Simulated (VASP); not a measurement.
**TaN: single point with PBE**

The system is TaN.

```
Ta N
1.0
     0.00000    2.17900    2.17900
     2.17900    0.00000    2.17900
     2.17900    2.17900    0.00000
Ta N
1 1
Direct
  0.50000 0.50000 0.50000
  0.00000 0.00000 0.00000
```

- Program: VASP 6.6.1
- Task: single point
- Functional: PBE
- Potentials or basis: VASP PAW PBE potentials, release 64 (Ta_pv, N)
- Cutoff: 600 eV
- k mesh: 6 × 6 × 6
- Occupations: gaussian, width 0.1 eV
- Spin: collinear spin
- Starting moments: [1.0, 0.0] μB

- Pressure: 16.0 GPa
- Band gap on the k mesh: zero (filled and empty bands overlap)
- Net moment: 0.00 μB per cell
- Valence electrons inside the program's atomic spheres: Ta 9.00; N 3.79

Levels at points of the mesh, in eV from the Fermi level:
Spin up:
| k point | band 4 | band 5 | band 6 | band 7 | band 8 | band 9 | band 10 | band 11 | band 12 | band 13 |
| --- | --- | --- | --- | --- | --- | --- | --- | --- | --- | --- |
| (0.00, 0.00, 0.00) | -19.12 | -3.93 | -3.93 | -3.93 | -2.23 | -2.23 | -2.23 | 0.02 | 0.02 | 1.72 |
| (0.50, 0.00, 0.00) | -15.93 | -10.64 | -7.82 | -7.82 | 1.94 | 1.94 | 2.04 | 3.87 | 7.78 | 7.78 |
| (0.50, 0.50, 0.00) | -17.86 | -6.74 | -5.70 | -4.74 | -4.74 | 2.16 | 3.65 | 3.65 | 4.79 | 7.09 |
Spin down:
```tsv
k point	band 5	band 6	band 7	band 8	band 9	band 10	band 11	band 12
(0.00, 0.00, 0.00)	-3.93	-3.93	-3.93	-2.23	-2.23	-2.23	0.02	0.02
(0.50, 0.00, 0.00)	-10.64	-7.82	-7.82	1.94	1.94	2.04	3.87	7.78
(0.50, 0.50, 0.00)	-6.74	-5.70	-4.73	-4.73	2.16	3.65	3.65	4.79
```

Run time: 31 s on 1 thread of Intel Xeon 8481C, with other jobs on the host, peak memory 0.18 GiB.

Caveat: the k points lie up to 0.42 Å⁻¹ apart, too coarse for converged energies and pressures of a metal; spin-orbit coupling is left out, which moves the levels of the heavy elements.
